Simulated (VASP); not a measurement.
Set up this calculation in VASP 6.6.1, as the native input.

```
Task                   : single point
Functional             : PBEsol
Potentials or basis    : VASP PAW PBE potentials, release 64 (W_sv, C)
Cutoff                 : 520 eV
k mesh                 : 10 × 10 × 1
Occupations            : gaussian, width 0.1 eV
Spin                   : no spin polarisation
Dipole correction      : yes
Further INCAR settings : ALGO = Normal; EDIFF = 1e-07; NBANDS = 31
```

The structure of W3C lies in POSCAR:

```
W3C
1.0
    2.7317561349      0.0000000000      0.0000000000
   -0.9105853783      2.5755243833      0.0000000000
    0.0000000000      0.0000000000     21.3158546942
W C
3 1
Direct
    0.5000000000      0.5000000000      0.1876537468
    0.0000000000      0.0000000000      0.2888907691
    0.5000000000      0.5000000000      0.3901253228
    0.5000000000      0.5000000000      0.5088163177
```

These files were run (other wordings do the same):

INCAR

```
PREC = Accurate
ENCUT = 520
EDIFF = 1E-7
ISMEAR = 0
SIGMA = 0.1
LREAL = False
LASPH = True
NELM = 100
ALGO = Normal
ISIF = 2
LWAVE = False
LCHARG = True
LDIPOL = True
IDIPOL = 3
DIPOL = 0.5 0.5 0.344
GGA = PS
LELF = True
LVHAR = True
LVACPOTAV = True
NBANDS = 31
```

KPOINTS

```
Automatic mesh
0
Gamma
  10 10 1
```

Potentials or basis: VASP PAW PBE potentials, release 64 (W_sv, C).

The run is started by

```sh
$ cat potpaw_PBE.64/W_sv/POTCAR potpaw_PBE.64/C/POTCAR > POTCAR
$ mpirun -np 1 vasp_std > vasp.out
```

It gave:

- Largest force: 3.462 eV/Å
- Band gap on the k mesh: zero (bands 23 and 24 overlap by 1.23 eV)

Caveat: the PAW data sets were made with another functional, which shifts forces and pressure a little; spin-orbit coupling is left out, which moves the levels of the heavy elements.

It took 7 min on 1 thread of Intel Xeon 8259CL (shared host), peak memory 0.31 GiB.
